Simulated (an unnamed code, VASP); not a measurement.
As in VASP and in the unnamed code

```
As
1.0
     1.87975    1.08527    3.48577
    -1.87975    1.08527    3.48577
     0.00000   -2.17055    3.48577
As
2
Direct
  0.22754 0.22754 0.22754
  0.77246 0.77246 0.77246
```

Alike in both runs: task single point; functional LDA; k mesh 6 × 6 × 6; occupations gaussian, width 0.1 eV; no spin polarisation.

|  | VASP | unnamed code |
| --- | --- | --- |
| version | VASP 6.6.1 | unnamed code |
| potentials or method | VASP PAW LDA potentials, release 64 (As), cutoff 520 eV | scalar-relativistic, plane waves, PAW |
| valence electrons in the cell | 10 | 30 |

The unnamed code gave:

| Quantity | Value |
| --- | --- |
| gap on the k mesh at the Fermi level (eV) | none |
| pressure (GPa) | -1.7 |
| traceless stress, the component that is largest in VASP (GPa) | -0.92 |
| rms of the force components (eV/Å) | 0.028 |

Task: Which values does VASP return?

Result: gap on the k mesh at the Fermi level (eV): none; pressure (GPa): -1.2; traceless stress, the component that is largest in VASP (GPa): -1.03; rms of the force components (eV/Å): 0.011.

LDA's correlation is that of Perdew and Zunger in VASP and of Perdew and Wang (1992) in the unnamed code. Atom by atom the forces differ by 0.039 eV/Å (rms over components). A gap of «none» marks a metal or a gap that the smearing closes. VASP's potentials hold 10 valence electrons a cell and the unnamed code's 30, so a difference there can come from the potentials and not from the codes.

Cost of the runs:

- unnamed code: 0.88 s of wall time on 2 threads of an Intel Xeon Platinum 8488C (Sapphire Rapids), started by `dft run input.yaml --threads 2 --pin off --max-ram 5120MiB --backend cpu --events-out ev --progress --plain --runs-dir out`.

Each run was timed once on a shared host, so it is rough. A run may also have computed things that aren't shown. The unnamed code was a development build.
